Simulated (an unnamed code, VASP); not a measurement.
# SiO2 in VASP and in the unnamed code

```
CELL_PARAMETERS angstrom
-2.46250 2.46250 3.64367
2.46250 -2.46250 3.64367
2.46250 2.46250 -3.64367
ATOMIC_POSITIONS crystal
Si 0.00007 0.01479 0.01570
Si 0.75007 0.26479 0.51570
O 0.97435 0.63979 0.86497
O 0.37507 0.23907 0.36497
O 0.77579 0.13979 0.16642
O 0.87465 0.95177 0.57224
```

Change from the starting cell: atom 6 moved 0.45 Å.

Alike in both runs: task single point; functional LDA; k mesh 6 × 6 × 6; occupations gaussian, width 0.05 eV; no spin polarisation.

|  | VASP | unnamed code |
| --- | --- | --- |
| version | VASP 6.6.1 | unnamed code |
| potentials or method | VASP PAW LDA potentials, release 64 (Si, O) | scalar-relativistic, plane waves, PAW |
| plane-wave cutoff (eV) | 600 | 420 |
| valence electrons in the cell | 32 | 32 |

```csv
,VASP,unnamed code,unnamed code less VASP
gap on the k mesh at the Fermi level (eV),4.77,4.77,+0.002
least direct gap on the mesh (eV),4.77,4.77,+0.002
pressure (GPa),-7.4,-7.7,-0.28
"traceless stress, the component that is largest in VASP (GPa)",4.59,4.50,-0.088
rms of the force components (eV/Å),1.573,1.577,+0.0046
```

LDA's correlation is that of Perdew and Zunger in VASP and of Perdew and Wang (1992) in the unnamed code. Atom by atom the forces differ by 0.017 eV/Å (rms over components).

Run times:

- unnamed code: 6.5 s of wall time on 2 threads of an Intel Xeon Platinum 8488C (Sapphire Rapids), started by `dft run input.yaml --threads 2 --pin off --max-ram 5120MiB --backend cpu --events-out ev --progress --plain --runs-dir out`.

Each run was timed once on a host shared with other jobs, which can slow it. A time includes anything else that the run computed. The unnamed code was a development build.
